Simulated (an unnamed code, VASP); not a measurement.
# NbSnSb3: VASP beside the unnamed code

```xyz
10
Lattice="3.6786 2.1238 6.0787 -3.6786 2.1238 6.0787 0.0000 -4.2476 6.0787" Properties=species:S:1:pos:R:3 pbc="T T T"
Nb    0.0000    0.0000    0.0000
Nb    0.0000    0.0000    9.1181
Sn    0.0000    0.0000   13.2639
Sn    0.0000    0.0000    4.9723
Sb    1.8393    1.0619    3.0394
Sb   -1.8393   -1.0619    6.0787
Sb    0.0000    2.1238    6.0787
Sb    0.0000   -2.1238    3.0394
Sb    1.8393   -1.0619    6.0787
Sb   -1.8393    1.0619    3.0394
```

Alike in both runs: task relaxation of cell and atoms; functional PBE; k mesh 3 × 3 × 3; occupations gaussian, width 0.1 eV; no spin polarisation.

```csv
,VASP,unnamed code
version,VASP 6.6.1,unnamed code
potentials or method,"VASP PAW PBE potentials, release 64 (Nb_sv, Sn_d, Sb)","scalar-relativistic, plane waves, PAW"
plane-wave cutoff (eV),600,420
valence electrons in the cell,84,144
```

```tsv
	VASP	unnamed code	unnamed code less VASP
gap on the k mesh at the Fermi level, each at its own relaxed structure (eV)	none	none	-
relaxed volume (Å³/atom)	29.96	34.50	+4.537
relaxed length of the cell vector where the two differ most in proportion (Å)	6.706	11.367	+4.6605
```

A gap of «none» marks a metal or a gap that the smearing closes. One of these differences is far larger than is usual between the two programs; its cause wasn't traced. VASP's potentials hold 84 valence electrons a cell and the unnamed code's 144, so a difference there can come from the potentials and not from the codes.

Neither program's run includes spin-orbit coupling.

Run times:

|  | VASP | unnamed code |
| --- | --- | --- |
| wall time | not given | 6.6 min |
| run on | 1 core | 1 thread |
| processor | Intel Xeon 6975P-C (Granite Rapids) | Intel Xeon Platinum 8259CL (Skylake/Cascade Lake) |
| launch command | `mpirun -np 1 vasp_std > vasp.out` | `dft run input.yaml --threads 1 --pin off --max-ram 2560MiB --backend cpu --events-out ev --progress --plain --runs-dir out` |

Each run was timed once on a host shared with other jobs, which can slow it. The unnamed code's time covers its whole relaxation, of 27 steps. The unnamed code was a development build.
